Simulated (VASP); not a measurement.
Here is a VASP 6.6.1 calculation.

The input INCAR:

```
SYSTEM = TiCo2
PREC = Accurate ; ENCUT = 550
EDIFF = 1E-6 ; ISMEAR = -1
SIGMA = 0.15 ; LREAL = .False.
LASPH = .True. ; NELM = 300
ALGO = All ; ISIF = 2
LWAVE = .False. ; LCHARG = .False.
NBANDS = 39 ; GGA_COMPAT = .False.
ISEARCH = 1 ; KPAR = 4
```

The input KPOINTS:

```
regular mesh
0
Gamma
  10 10 10
  0 0 0
```

Contents of POSCAR:

```
TiCo2
1.0
    0.0000000000      3.2474172319      3.2474172319
    3.2474172319      0.0000000000      3.2474172319
    3.2474172319      3.2474172319      0.0000000000
Ti Co
2 4
Direct
    0.5000000000      0.5000000000      0.5000000000
    0.7500000000      0.7500000000      0.7500000000
    0.1250000000      0.1250000000      0.1250000000
    0.6250000000      0.1250000000      0.1250000000
    0.1250000000      0.1250000000      0.6250000000
    0.1250000000      0.6250000000      0.1250000000
```

Potentials or basis: VASP PAW LDA potentials, release 64 (Ti_sv, Co).

Launch:

```sh
$ cat potpaw_LDA.64/Ti_sv/POTCAR potpaw_LDA.64/Co/POTCAR > POTCAR
$ mpirun -np 4 vasp_std > vasp.out
```

Predict the pressure.

-0.5 GPa.

What does it give for the band gap on the k mesh?

Zero (bands 30 and 31 overlap by 0.84 eV).

Caveat: the run has no spin polarisation. Spin polarisation is off, so any magnetic state and its effect on volume and gap are missing.

Run time: the LDA single point behind this (6 atoms in its input) took 85 s (wall time) on 4 MPI ranks of AMD EPYC 7R43 (Zen 3). The host was shared with other jobs, which can slow a run.
